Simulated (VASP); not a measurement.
Runs of VASP 6.6.1 on As. The structure is that of space group Cmce (No. 64), or close to it. The cells are those of the table. 

```csv
level,potentials or basis,cell,gap on the mesh (eV),pressure (GPa),largest force (eV/Å)
LDA,"VASP PAW LDA potentials, release 64 (As_d)","a = 5.717, b = 5.717, c = 4.410 Å, angles 90.0, 90.0, 143.3°, 4 atoms",none,(b),0.27
LDA,"VASP PAW LDA potentials, release 64 (As_d)","a = 5.795, b = 5.795, c = 4.470 Å, angles 90.0, 90.0, 143.3°, 4 atoms",-,-1.6,0.16
PBE,"VASP PAW PBE potentials, release 64 (As_d)","a = 5.833, b = 5.833, c = 4.500 Å, angles 90.0, 90.0, 143.3°, 4 atoms",-,1.7,0.14
PBE,"VASP PAW PBE potentials, release 64 (As_d)","a = 5.756, b = 5.756, c = 4.440 Å, angles 90.0, 90.0, 143.3°, 4 atoms",-,(a),0.27
LDA,"VASP PAW LDA potentials, release 64 (As_d)","a = 5.677, b = 5.677, c = 4.379 Å, angles 90.0, 90.0, 143.3°, 4 atoms",none,3.2,0.44
PBEsol,"VASP PAW PBE potentials, release 64 (As_d)","a = 5.717, b = 5.717, c = 4.410 Å, angles 90.0, 90.0, 143.3°, 4 atoms",none,2.9,0.35
PBEsol,"VASP PAW PBE potentials, release 64 (As_d)","a = 5.795, b = 5.795, c = 4.470 Å, angles 90.0, 90.0, 143.3°, 4 atoms",-,-0.2,0.11
```

Alike in all rows: no spin polarisation; k mesh 8 × 8 × 6; smearing fermi-dirac 0.05 eV.

Q: Fill in the values left out.

A: (a) 4.7; (b) 1.4.

Caveats: the cell stands under pressure (at least some runs); the PAW data sets were made with another functional, which shifts forces and pressure a little (at least some runs).

A k mesh can miss the band edges, and the runs leave out spin-orbit coupling on As.

A gap of «none» marks levels without a gap at the run's occupations.

Wall time of the runs with 4 atoms in the input: PBEsol single point (2 runs), 2 to 3.3 min each; PBE single point (2 runs), 1.9 to 9.9 min each; LDA single point (3 runs), 2.4 to 8.9 min each. They ran on one MPI rank of various AMD EPYC and Intel Xeon processors. Launch command: `mpirun -np 1 vasp_std > vasp.out`. Each time covers all that its run computed. The hosts were shared with other jobs.
